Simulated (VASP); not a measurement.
# CrC2 (P4/nmm) in VASP: single point with PBE

Aim: the single point of CrC2 with PBE.

All numbers are computed with VASP 6.6.1; they aren't measurements. Logs are shortened: lines on timing, memory, paths and dates and some standing lists are left out, and cuts for length are marked.

## (1) The cell of the first run

It takes space group P4/nmm (No. 129, tetragonal). The conventional cell has a = 2.651 Å, b = 2.651 Å, c = 6.096 Å, α = 90.00°, β = 90.00°, γ = 90.00°. Within 2.7 Å of Cr (site symmetry 4mm) lie 9 C at 2.06 to 2.07 Å and 4 Cr at 2.65 Å. Within 2.8 Å of C (site symmetry 4mm) lie 5 Cr at 2.06 to 2.07 Å and 12 C at 2.21 to 2.79 Å. C (site symmetry -4m2) has 4 C at 1.87 Å and 4 Cr at 2.06 Å within 2.5 Å.

The cell was generated, and may not be a known phase.

## (2) Single point, PBE, collinear spin, ferromagnetic start

The input, INCAR:

```
SYSTEM = CrC2
  ALGO = Normal
  EDIFF = 1E-6
  ENCUT = 600
  GGA = PE
  GGA_COMPAT = .FALSE.
  ISIF = 2
  ISMEAR = 0
  ISPIN = 2
  LASPH = .TRUE.
  LCHARG = .FALSE.
  LMAXMIX = 4
  LORBIT = 11
  LREAL = .FALSE.
  LWAVE = .FALSE.
  MAGMOM = 3 3 0 0 0 0
  NBANDS = 33
  NELM = 200
  PREC = Accurate
  SIGMA = 0.2
```

The input, KPOINTS:

```
k-points
0
G
  5 5 3
  0 0 0
```

The input, POSCAR:

```
CrC2
1.0
    2.6511770995      0.0000000000      0.0000000000
    0.0000000000      2.6511770995      0.0000000000
    0.0000000000      0.0000000000      6.0960016028
Cr C
2 4
Direct
    0.0000000000      0.5000000000      0.7418340376
    0.5000000000      0.0000000000      0.2581659624
    0.0000000000      0.5000000000      0.4033013342
    0.5000000000      0.0000000000      0.5966986658
    0.0000000000      0.0000000000      0.0000000000
    0.5000000000      0.5000000000      0.0000000000
```

Potentials or basis: VASP PAW PBE potentials, release 64 (Cr_pv, C).

Launch:

```console
> cat potpaw_PBE.64/Cr_pv/POTCAR potpaw_PBE.64/C/POTCAR > POTCAR
> mpirun -np 1 vasp_std > vasp.out
```

OUTCAR:

```text
SYSTEM = CrC2
   EDIFF = 1E-6
   ENCUT = 600
   GGA = PE
   ISIF = 2
   ISMEAR = 0
   ISPIN = 2
   LASPH = .TRUE.
   LORBIT = 11
   LREAL = .FALSE.
   NELM = 200
   PREC = Accurate

 ion  position               nearest neighbor table
   1  0.000  0.500  0.742-   5 2.06   6 2.06   5 2.06   6 2.06   3 2.06   4 2.07   4 2.07   4 2.07
                             4 2.07
   2  0.500  0.000  0.258-   5 2.06   6 2.06   6 2.06   5 2.06   4 2.06   3 2.07   3 2.07   3 2.07
                             3 2.07
   3  0.000  0.500  0.403-   1 2.06   2 2.07   2 2.07   2 2.07   2 2.07
   4  0.500  0.000  0.597-   2 2.06   1 2.07   1 2.07   1 2.07   1 2.07
   5  0.000  0.000  0.000-   6 1.87   6 1.87   6 1.87   6 1.87   2 2.06   2 2.06   1 2.06   1 2.06

   6  0.500  0.500  0.000-   5 1.87   5 1.87   5 1.87   5 1.87   2 2.06   1 2.06   1 2.06   2 2.06

  LATTYP: Found a simple tetragonal cell.
 ALAT       =     2.6511770995
 C/A-ratio  =     2.2993566156

  Lattice vectors:

 A1 = (   2.6511770995,   0.0000000000,   0.0000000000)
 A2 = (   0.0000000000,   2.6511770995,   0.0000000000)
 A3 = (   0.0000000000,   0.0000000000,   6.0960016028)

Analysis of symmetry for initial positions (statically):
=====================================================================
 Subroutine PRICEL returns:
 Original cell was already a primitive cell.

 Routine SETGRP: Setting up the symmetry group for a
 simple tetragonal supercell.

 Subroutine GETGRP returns: Found 16 space group operations
 (whereof  8 operations were pure point group operations)
 out of a pool of 16 trial point group operations.

The static configuration has the point symmetry D_2d.
 The point group associated with its full space group is D_4h.

Analysis of symmetry for dynamics (positions and initial velocities):
=====================================================================
 Subroutine PRICEL returns:
 Original cell was already a primitive cell.

 Routine SETGRP: Setting up the symmetry group for a
 simple tetragonal supercell.

 Subroutine GETGRP returns: Found 16 space group operations
 (whereof  8 operations were pure point group operations)
 out of a pool of 16 trial point group operations.

The dynamic configuration has the point symmetry D_2d.
 The point group associated with its full space group is D_4h.

Analysis of structural, dynamic, and magnetic symmetry:
=====================================================================
 Subroutine PRICEL returns:
 Original cell was already a primitive cell.

 Routine SETGRP: Setting up the symmetry group for a
 simple tetragonal supercell.

 Subroutine GETGRP returns: Found 16 space group operations
[... 140 lines left out ...]
 number of electron      40.0000007 magnetization      -0.0002870

 Free energy of the ion-electron system (eV)
  ---------------------------------------------------
  ext. energy  EPLUGINS =         0.00000000
  ---------------------------------------------------
  free energy    TOTEN  =       -51.15936916 eV

  energy without entropy =      -51.13947497  energy(sigma->0) =      -51.14942207

 E-fermi :  11.6281     XC(G=0): -14.0815

 val. band max:       11.6099899547   @ k =   0.2000   0.0000   0.0000
 cond. band min:      11.9581880126   @ k =   0.0000   0.0000   0.3333
 fundamental gap:      0.3481980579
 Fermi energy:        11.6280564992

 spin component 1

 k-point     1 :       0.0000    0.0000    0.0000
  band No.  band energies     occupation
      1     -32.1394      1.00000
      2     -32.0661      1.00000
      3     -31.8075      1.00000
      4     -31.8075      1.00000
      5     -31.7993      1.00000
      6     -31.7993      1.00000
[... 409 lines left out ...]
     31      18.3633      0.00000
     32      18.3639      0.00000
 Fermi energy:        11.6280564992

 spin component 2

 k-point     1 :       0.0000    0.0000    0.0000
  band No.  band energies     occupation
      1     -32.1392      1.00000
      2     -32.0659      1.00000
      3     -31.8074      1.00000
      4     -31.8074      1.00000
      5     -31.7991      1.00000
      6     -31.7991      1.00000
[... 409 lines left out ...]
     31      18.3634      0.00000
     32      18.3640      0.00000
 [bands above 32 left out]

------------------------ aborting loop because EDIFF is reached ----------------------------------------

  FORCE on cell =-STRESS in cart. coord.  units (eV):
  Direction    XX          YY          ZZ          XY          YZ          ZX
  --------------------------------------------------------------------------------------
  -------------------------------------------------------------------------------------
  Total       -0.0531313     -0.0531313     -0.0843198      0.0000000     -0.0000000      0.0000000
  in kB       -1.9867290     -1.9867290     -3.1529547      0.0000000     -0.0000000      0.0000000
  external PRESSURE =      -2.3754709 kB  Pullay stress =       0.0000000 kB

 VOLUME and BASIS-vectors are now :
 -----------------------------------------------------------------------------
  energy-cutoff  :      600.00
  volume of cell :       42.85
      direct lattice vectors                 reciprocal lattice vectors
     2.651177099  0.000000000  0.000000000     0.377190947  0.000000000  0.000000000
     0.000000000  2.651177099  0.000000000     0.000000000  0.377190947  0.000000000
     0.000000000  0.000000000  6.096001603     0.000000000  0.000000000  0.164041952

 POSITION                                       TOTAL-FORCE (eV/Angst)
 -----------------------------------------------------------------------------------
      0.00000      1.32559      4.52222         0.000000     -0.000000      0.002457
      1.32559      0.00000      1.57378        -0.000000     -0.000000     -0.002457
      0.00000      1.32559      2.45853        -0.000000      0.000000      0.054563
      1.32559      0.00000      3.63748         0.000000     -0.000000     -0.054563
      0.00000      0.00000      0.00000        -0.000000     -0.000000      0.000000
      1.32559      1.32559      0.00000        -0.000000      0.000000      0.000000
 -----------------------------------------------------------------------------------
    total drift:                                0.000000     -0.000000     -0.000000

  FREE ENERGIE OF THE ION-ELECTRON SYSTEM (eV)
  ---------------------------------------------------
  free  energy   TOTEN  =       -51.1593691640 eV

  energy  without entropy=      -51.1394749667  energy(sigma->0) =      -51.14942207

 total charge

# of ion       s       p       d       tot
------------------------------------------
    1        0.385   6.556   4.511  11.452
    2        0.385   6.556   4.511  11.452
    3        0.886   1.413   0.000   2.299
    4        0.886   1.413   0.000   2.299
    5        0.851   1.465   0.000   2.316
    6        0.851   1.465   0.000   2.316
--------------------------------------------------
tot          4.244  18.868   9.022  32.134

 magnetization (x)

# of ion       s       p       d       tot
------------------------------------------
    1        0.000  -0.000   0.000   0.000
    2        0.000  -0.000   0.000   0.000
    3       -0.000  -0.000   0.000  -0.000
    4       -0.000  -0.000   0.000  -0.000
    5       -0.000  -0.000   0.000  -0.000
    6       -0.000  -0.000   0.000  -0.000
--------------------------------------------------
tot         -0.000  -0.000   0.000   0.000
```

Wall time 51 s (1 thread of AMD EPYC (Zen 3), shared host); peak memory 0.17 GiB.

What came out:

| Property | Result |
| --- | --- |
| Free energy | -51.1594 eV |
| Pressure | -0.2 GPa |
| Largest force | 0.055 eV/Å |
| Band gap on the k mesh | zero (filled and empty bands overlap) |
| Net moment | 0.00 μB per cell |
| Valence electrons inside the program's atomic spheres | Cr 11.45; C 2.30, 2.32 (each value once) |

Forces on the atoms (eV/Å):
```
Cr   0.000  0.000  0.002
Cr   0.000  0.000 -0.002
C    0.000  0.000  0.055
C    0.000  0.000 -0.055
C    0.000  0.000  0.000
C    0.000  0.000  0.000
```

Caveat: the k points lie up to 0.47 Å⁻¹ apart, too coarse for converged energies and pressures of a metal; the moments typed at the start vanished in this run.

The gap in the log of VASP goes by the Fermi energy; the results here count the filled bands.